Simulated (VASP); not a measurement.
Set up this calculation in VASP 6.6.1, as the native input.

| Property | Result |
| --- | --- |
| Task | relaxation of cell and atoms |
| Functional | PBE |
| Potentials or basis | VASP PAW PBE potentials, release 64 (Os) |
| Cutoff | 600 eV |
| k mesh | 18 × 18 × 18 |
| Occupations | gaussian, width 0.1 eV |
| Spin | no spin polarisation |
| Dipole correction | no |
| Further INCAR settings | ALGO = Normal; EDIFF = 1e-06; IBRION = 2; EDIFFG = -0.01; NSW = 80; ISIF = 3 |

The structure of Os lies in POSCAR:

```
Os
1.0
    0.0000000000      1.9279251821      1.9279251821
    1.9279251821      0.0000000000      1.9279251821
    1.9279251821      1.9279251821      0.0000000000
Os
1
Direct
    0.0000000000      0.0000000000      0.0000000000
```

This isn't the form of Os at room conditions, which is hcp.

These files were run (other wordings do the same):

INCAR

```
SYSTEM = Os
PREC = Accurate ; ENCUT = 600
EDIFF = 1E-6 ; ISMEAR = 0
SIGMA = 0.1 ; LREAL = .FALSE.
LASPH = .TRUE. ; NELM = 100
ALGO = Normal ; ISIF = 3
LWAVE = .FALSE. ; LCHARG = .FALSE.
GGA = PE ; IBRION = 2
NSW = 80 ; EDIFFG = -0.01
```

KPOINTS

```
Automatic mesh
0
G
  18 18 18
  0 0 0
```

Potentials or basis: VASP PAW PBE potentials, release 64 (Os).

Launch:

```sh
$ cat potpaw_PBE.64/Os/POTCAR > POTCAR
$ mpirun -np 1 vasp_std > vasp.out
```

It gave:

- Pressure after relaxing: 0.0 GPa
- Band gap on the k mesh: zero (bands 4 and 5 overlap by 3.68 eV)

Caveat: spin-orbit coupling is left out, which moves the levels of the heavy elements.

Wall time 15 s on 1 thread of Intel(R) Xeon(R) Platinum 8259CL CPU @ 2.50GHz (Skylake/Cascade Lake), on a shared host, peak memory 0.16 GiB.
